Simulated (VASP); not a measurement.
Wanted: the native input for a VASP 6.6.1 run.

```
Task                   : single point
Functional             : PBEsol
Potentials or basis    : VASP PAW PBE potentials, release 64 (Si, C)
Cutoff                 : 520 eV
k mesh                 : 2 × 2 × 2
Occupations            : fermi-dirac, width 0.05 eV
Spin                   : collinear spin, zero start
Starting moments       : [0.0, 0.0, 0.0, 0.0, 0.0, 0.0, 0.0, 0.0, 0.0, 0.0, 0.0, 0.0, 0.0, 0.0, 0.0, 0.0, 0.0] μB
Dipole correction      : no
Further INCAR settings : LREAL = Auto; ALGO = Normal; EDIFF = 1e-07; NBANDS = 52
```

The structure of Si16C (a cell with a defect) lies in POSCAR:

```
Si16C
1.0
    0.0000000000      5.4300000000      5.4300000000
    5.4300000000      0.0000000000      5.4300000000
    5.4300000000      5.4300000000      0.0000000000
Si C
16 1
Direct
   -0.0317955801      0.0274125230     -0.0200460405
    0.0449631676      0.2087384899      0.1114272560
   -0.0297697974      0.0691804788      0.4646132597
    0.0936187845      0.1778913444      0.6124033149
   -0.0295764273      0.5896132597     -0.0770902394
    0.1378176796      0.6733057090      0.0518876611
    0.0288950276      0.5652854512      0.4211049724
    0.1714272560      0.6986095764      0.5370257827
    0.4216666667     -0.0323112339      0.0376519337
    0.6324401473     -0.0258655617      0.1714640884
    0.4632136280      0.0138213628      0.5025322284
    0.6212615101      0.0944290976      0.6628637201
    0.5444935543      0.3565745856      0.1037937385
    0.6242081031      0.6091988950      0.1489963168
    0.5178545120      0.4934162063      0.4990515654
    0.6189226519      0.6424401473      0.6264732965
    0.4309023941      0.5865745856      0.8998710866
```

One way to write it, as run:

INCAR

```
PREC = Accurate ; ENCUT = 520
EDIFF = 1E-7 ; ISMEAR = -1
SIGMA = 0.05 ; LREAL = Auto
LASPH = T ; NELM = 150
ALGO = Normal ; ISIF = 2
LWAVE = F ; LCHARG = F
ISPIN = 2 ; MAGMOM = 0 0 0 0 0 0 0 0 0 0 0 0 0 0 0 0 0
LORBIT = 11 ; GGA = PS
NBANDS = 52
```

KPOINTS

```
Automatic mesh
0
Gamma
  2 2 2
```

Potentials or basis: VASP PAW PBE potentials, release 64 (Si, C).

Run with:

```sh
$ cat potpaw_PBE.64/Si/POTCAR potpaw_PBE.64/C/POTCAR > POTCAR
$ mpirun -np 1 vasp_std > vasp.out
```

It gave:

```yaml
Pressure: -1.1 GPa
Largest_force: 2.202 eV/Å
Band_gap_on_the_k_mesh: zero (filled and empty bands overlap)
Net_moment: 0.00 μB per cell
Valence_electrons_inside_the_program's_atomic_spheres: Si 1.68, 1.65, 1.70, 1.67, 1.61, 1.66, 1.63, 1.60, 1.71, 1.64 (each value once); C 2.41
```

Caveat: the k points lie up to 0.50 Å⁻¹ apart; the PAW data sets were made with another functional, which shifts forces and pressure a little.

Wall time 8.9 min on 1 thread of Intel(R) Xeon(R) Platinum 8259CL CPU @ 2.50GHz (Skylake/Cascade Lake), with other jobs on the host, peak memory 0.7 GiB.
